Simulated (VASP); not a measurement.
Set up this calculation in VASP 6.6.1, as the native input.

| Item | Value |
| --- | --- |
| Task | single point |
| Functional | PBE |
| Potentials or basis | VASP PAW PBE potentials, release 64 (Cd, Te) |
| Cutoff | 500 eV |
| k mesh | 10 × 10 × 10 |
| Occupations | gaussian, width 0.02 eV |
| Spin | no spin polarisation |
| Dipole correction | no |
| Further INCAR settings | ALGO = Normal; EDIFF = 1e-06; NBANDS = 16 |

The structure of CdTe lies in POSCAR:

```
CdTe
1.0
    0.0000000000      3.3095031376      3.3095031376
    3.3095031376      0.0000000000      3.3095031376
    3.3095031376      3.3095031376      0.0000000000
Cd Te
1 1
Direct
    0.0000000000      0.0000000000      0.0000000000
    0.2500000000      0.2500000000      0.2500000000
```

The input as run:

INCAR

```
ALGO = Normal
EDIFF = 1E-6
ENCUT = 500
GGA = PE
GGA_COMPAT = False
ISIF = 2
ISMEAR = 0
LASPH = True
LCHARG = True
LELF = True
LREAL = False
LVHAR = True
LWAVE = False
NBANDS = 16
NELM = 120
PREC = Accurate
SIGMA = 0.02
```

KPOINTS

```
k-points
0
Gamma
  10 10 10
```

Potentials or basis: VASP PAW PBE potentials, release 64 (Cd, Te).

Launch:

```sh
$ cat potpaw_PBE.64/Cd/POTCAR potpaw_PBE.64/Te/POTCAR > POTCAR
$ mpirun -np 1 vasp_std > vasp.out
```

Results of the run:

```
Pressure               : 0.1 GPa
Band gap on the k mesh : 0.58 eV
```

Caveat: semilocal functionals underestimate gaps, and a narrow one can read as zero; spin-orbit coupling is left out, which moves the levels of the heavy elements.

Wall time 33 s on 1 thread of Intel Xeon 8481C, on a shared host, peak memory 0.23 GiB.
